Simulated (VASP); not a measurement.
# In3Se (Pm-3m) in VASP: single point with PBE+D3(BJ)

Aim: the single point of In3Se with PBE+D3(BJ).

All numbers are computed with VASP 6.6.1; they aren't measurements. Logs are shortened: lines on timing, memory, paths and dates and some standing lists are left out, and cuts for length are marked.

## Step 1: The cell of the first run

The structure is cubic, space group Pm-3m (No. 221). The conventional cell has a = 4.804 Å, b = 4.804 Å, c = 4.804 Å, α = 90.00°, β = 90.00°, γ = 90.00°. In (site symmetry 4/mmm) has 8 In at 3.40 Å and 4 Se at 3.40 Å within 4.5 Å. Within 4.5 Å of Se (site symmetry m-3m) lie 12 In at 3.40 Å.

## Step 2: Single point, PBE+D3(BJ)

Contents of INCAR:

```
PREC     = Accurate       # precision mode
ENCUT    = 500            # plane-wave cutoff, eV
EDIFF    = 1E-6           # SCF threshold, eV
ISMEAR   = 0              # smearing method
SIGMA    = 0.1            # smearing width, eV
LREAL    = F              # projectors in reciprocal space
LASPH    = T              # aspherical terms in the spheres
NELM     = 120            # most SCF steps
ALGO     = Normal         # electronic algorithm
ISIF     = 2              # what is computed and relaxed
LWAVE    = F              # write WAVECAR
LCHARG   = F              # write CHGCAR
GGA      = PE             # functional
IVDW     = 12             # dispersion correction
NBANDS   = 30             # bands
GGA_COMPAT= F
```

Contents of KPOINTS:

```
Automatic mesh
0
Gamma
  4 4 4
```

Contents of POSCAR:

```
In3Se
1.0
    4.8037580000      0.0000000000      0.0000000000
    0.0000000000      4.8037580000      0.0000000000
    0.0000000000      0.0000000000      4.8037580000
In Se
3 1
Direct
    0.0000000000      0.5000000000      0.5000000000
    0.5000000000      0.0000000000      0.5000000000
    0.5000000000      0.5000000000      0.0000000000
    0.0000000000      0.0000000000      0.0000000000
```

Potentials or basis: VASP PAW PBE potentials, release 64 (In_d, Se).

Launch:

```
$ cat potpaw_PBE.64/In_d/POTCAR potpaw_PBE.64/Se/POTCAR > POTCAR
$ mpirun -np 1 vasp_std > vasp.out
```

OUTCAR:

```text
PREC = Accurate
   ENCUT = 500
   EDIFF = 1E-6
   ISMEAR = 0
   LREAL = F
   LASPH = T
   NELM = 120
   ISIF = 2
   GGA = PE
   IVDW = 12
 IVDW          = 12

 ion  position               nearest neighbor table
   1  0.000  0.500  0.500-   2 3.40   3 3.40   4 3.40   3 3.40   4 3.40   2 3.40   4 3.40   4 3.40
                             2 3.40   3 3.40   3 3.40   2 3.40
   2  0.500  0.000  0.500-   1 3.40   3 3.40   4 3.40   3 3.40   4 3.40   1 3.40   3 3.40   3 3.40
                             1 3.40   4 3.40   4 3.40   1 3.40
   3  0.500  0.500  0.000-   1 3.40   2 3.40   4 3.40   1 3.40   2 3.40   2 3.40   4 3.40   2 3.40
                             1 3.40   4 3.40   1 3.40   4 3.40
   4  0.000  0.000  0.000-   1 3.40   2 3.40   3 3.40   1 3.40   2 3.40   1 3.40   3 3.40   1 3.40
                             2 3.40   3 3.40   2 3.40   3 3.40

  LATTYP: Found a simple cubic cell.
 ALAT       =     4.8037580000

  Lattice vectors:

 A1 = (   4.8037580000,   0.0000000000,   0.0000000000)
 A2 = (   0.0000000000,   4.8037580000,   0.0000000000)
 A3 = (   0.0000000000,   0.0000000000,   4.8037580000)

Analysis of symmetry for initial positions (statically):
=====================================================================
 Subroutine PRICEL returns:
 Original cell was already a primitive cell.

 Routine SETGRP: Setting up the symmetry group for a
 simple cubic supercell.

 Subroutine GETGRP returns: Found 48 space group operations
 (whereof 48 operations were pure point group operations)
 out of a pool of 48 trial point group operations.

The static configuration has the point symmetry O_h .

Analysis of symmetry for dynamics (positions and initial velocities):
=====================================================================
 Subroutine PRICEL returns:
 Original cell was already a primitive cell.

 Routine SETGRP: Setting up the symmetry group for a
 simple cubic supercell.

 Subroutine GETGRP returns: Found 48 space group operations
 (whereof 48 operations were pure point group operations)
 out of a pool of 48 trial point group operations.

The dynamic configuration has the point symmetry O_h .

 Subroutine INISYM returns: Found 48 space group operations
 (whereof 48 operations are pure point group operations),
 and found     1 'primitive' translations

----------------------------------------------------------------------------------------

                                     Primitive cell
[... 79 lines left out ...]
   NELM   =    120;   NELMIN=  2; NELMDL= -5     # of ELM steps
   EDIFF  = 0.1E-05   stopping-criterion for ELM
   LREAL  =      F    real-space projection
   EDIFFG = 0.1E-04   stopping-criterion for IOM
   NSW    =      0    number of steps for IOM
   IBRION =     -1    ionic relax: 0-MD 1-quasi-New 2-CG
   NFREE  =      0    steps in history (QN), initial steepest desc. (CG)
   ISIF   =      2    stress and relaxation
   ISYM   =      2    0-nonsym 1-usesym 2-fastsym
   POTIM  = 0.5000    time-step for ionic-motion
   TEBEG  =    0.0;   TEEND  =   0.0 temperature during run
   PSTRESS=    0.0 pullay stress
   NELECT =      45.0000    total number of electrons
   NUPDOWN=      -1.0000    fix difference up-down
   EMIN   =  10.00;   EMAX   =-10.00  energy-range for DOS
   EFERMI =   0.00;   METHOD = LEGACY
   ISMEAR =     0;   SIGMA  =   0.10  broadening in eV -4-tet -1-fermi 0-gaus
   EFERMI_NEDOS =   21; number of points for ismear=-14 and -15
   IALGO  =     38    algorithm
   IMIX   =      4    mixing-type and parameters
     AMIX     =   0.40;   BMIX     =  1.00
     AMIX_MAG =   1.60;   BMIX_MAG =  1.00
  volume/ion in A,a.u.               =      27.71       187.02
  Fermi-wavevector in a.u.,A,eV,Ry     =   1.212173  2.290675 19.991897  1.469363
  Thomas-Fermi vector in A             =   2.347665
   LORBIT       =      0    0 simple, 1 ext, 2 COOP (PROOUT), +10 PAW based schemes
   GGA     = PE    functional components
   LHFCALC =     F    Hartree Fock is set to
   AEXX    =    0.0000 exact exchange contribution
   IVDW    =    12    specifies the selected vdW correction
   LEPSILON=     F    determine dielectric tensor
   LRPA    =     F    only Hartree local field effects (RPA)
 non-spin polarized calculation
 Gauss-broadening in eV      SIGMA  =   0.10
  energy-cutoff  :      500.00
  volume of cell :      110.85
 maximum number of plane-waves:      2832
 NGX is ok and might be reduce to    36

 number of electron      45.0000024 magnetization

 Free energy of the ion-electron system (eV)
  ---------------------------------------------------
  ext. energy  EPLUGINS =         0.00000000
  ---------------------------------------------------
  free energy    TOTEN  =       -11.64631814 eV

  energy without entropy =      -11.63632293  energy(sigma->0) =      -11.64132053

 E-fermi :   6.0249     XC(G=0):  -9.7368

 val. band max:        5.9932771044   @ k =   0.5000   0.2500   0.2500
 cond. band min:       6.3249544088   @ k =   0.2500   0.2500   0.0000
 fundamental gap:      0.3316773045
 Fermi energy:         6.0249355554

 k-point     1 :       0.0000    0.0000    0.0000
  band No.  band energies     occupation
      1      -8.8404      2.00000
      2      -8.8391      2.00000
      3      -8.8391      2.00000
      4      -8.8391      2.00000
      5      -8.7226      2.00000
      6      -8.7226      2.00000
[... 319 lines left out ...]
     29      13.9144      0.00000
     30      14.2746      0.00000

------------------------ aborting loop because EDIFF is reached ----------------------------------------

 Edisp (eV)   -1.27411

 E8    (eV) :    -0.6095

  FORCE on cell =-STRESS in cart. coord.  units (eV):
  Direction    XX          YY          ZZ          XY          YZ          ZX
  --------------------------------------------------------------------------------------
  -------------------------------------------------------------------------------------
  Total      -1.37030    -1.37030    -1.37030    -0.00000    -0.00000     0.00000
  in kB     -19.80530   -19.80530   -19.80530    -0.00000    -0.00000     0.00000
  external pressure =      -19.81 kB  Pullay stress =        0.00 kB

 VOLUME and BASIS-vectors are now :
 -----------------------------------------------------------------------------
  energy-cutoff  :      500.00
  volume of cell :      110.85
      direct lattice vectors                 reciprocal lattice vectors
     4.803758000  0.000000000  0.000000000     0.208170353  0.000000000  0.000000000
     0.000000000  4.803758000  0.000000000     0.000000000  0.208170353  0.000000000
     0.000000000  0.000000000  4.803758000     0.000000000  0.000000000  0.208170353

 POSITION                                       TOTAL-FORCE (eV/Angst)
 -----------------------------------------------------------------------------------
      0.00000      2.40188      2.40188         0.000000      0.000000      0.000000
      2.40188      0.00000      2.40188         0.000000      0.000000      0.000000
      2.40188      2.40188      0.00000         0.000000      0.000000      0.000000
      0.00000      0.00000      0.00000         0.000000      0.000000      0.000000
 -----------------------------------------------------------------------------------
    total drift:                                0.000000      0.000000      0.000000

  FREE ENERGIE OF THE ION-ELECTRON SYSTEM (eV)
  ---------------------------------------------------
  free  energy   TOTEN  =       -12.9204257628 eV

  energy  without entropy=      -12.9104305520  energy(sigma->0) =      -12.91542816
```

It took 26 s on 1 thread of Intel Xeon 8481C, shared host; peak memory 0.21 GiB.

What came out:

```
Free energy                : -12.9204 eV
Pressure                   : -2.0 GPa
Band gap on the k mesh     : zero (an odd number of electrons rules out a gap without spin polarisation)
Dispersion energy per atom : -0.319 eV
```

Caveat: spin-orbit coupling is left out, which moves the levels of the heavy elements.

The gap in the log of VASP goes by the Fermi energy; the results here count the filled bands.